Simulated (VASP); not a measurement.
Write the native input for VASP 6.6.1 that does the following.

```
Task                   : single point
Functional             : PBE
Potentials or basis    : VASP PAW PBE potentials, release 64 (Hg, Te)
Cutoff                 : 520 eV
k mesh                 : 1 × 1 × 23
Occupations            : gaussian, width 0.05 eV
Spin                   : collinear spin
Starting moments       : [0.5, 0.5] μB
Dipole correction      : no
Further INCAR settings : ALGO = Normal; EDIFF = 1e-07; NBANDS = 20
```

The structure of HgTe lies in POSCAR:

```
HgTe
1.0
   11.3000000000      0.0000000000      0.0000000000
    0.0000000000      9.3000000000      0.0000000000
    0.0000000000      0.0000000000      2.8330945577
Hg Te
1 1
Direct
    0.3618581716      0.5000000000      0.0000000000
    0.6381418284      0.5000000000      0.5000000000
```

One way to write it, as run:

INCAR

```
SYSTEM = HgTe
  PREC = Accurate
  ENCUT = 520
  EDIFF = 1E-7
  ISMEAR = 0
  SIGMA = 0.05
  LREAL = .FALSE.
  LASPH = .TRUE.
  NELM = 150
  ALGO = Normal
  ISIF = 2
  LWAVE = .FALSE.
  LCHARG = .FALSE.
  ISPIN = 2
  MAGMOM = 0.5 0.5
  LORBIT = 11
  GGA = PE
  NBANDS = 20
```

KPOINTS

```
Automatic mesh
0
G
  1 1 23
  0 0 0
```

Potentials or basis: VASP PAW PBE potentials, release 64 (Hg, Te).

Command:

```bash
$ cat potpaw_PBE.64/Hg/POTCAR potpaw_PBE.64/Te/POTCAR > POTCAR
$ mpirun -np 1 vasp_std > vasp.out
```

Results of the run:

```json
{"Largest force": "0.018 eV/Å", "Net moment": "0.14 μB per cell", "Site moments": "Hg +0.01; Te +0.07 μB", "Valence electrons inside the program's atomic spheres": "Hg 10.43; Te 3.30"}
```

Caveat: a moment this small can come from the mesh or the smearing.

Wall time 2.7 min on 1 thread of Intel(R) Xeon(R) Platinum 8488C (Sapphire Rapids) (shared host), peak memory 0.52 GiB.
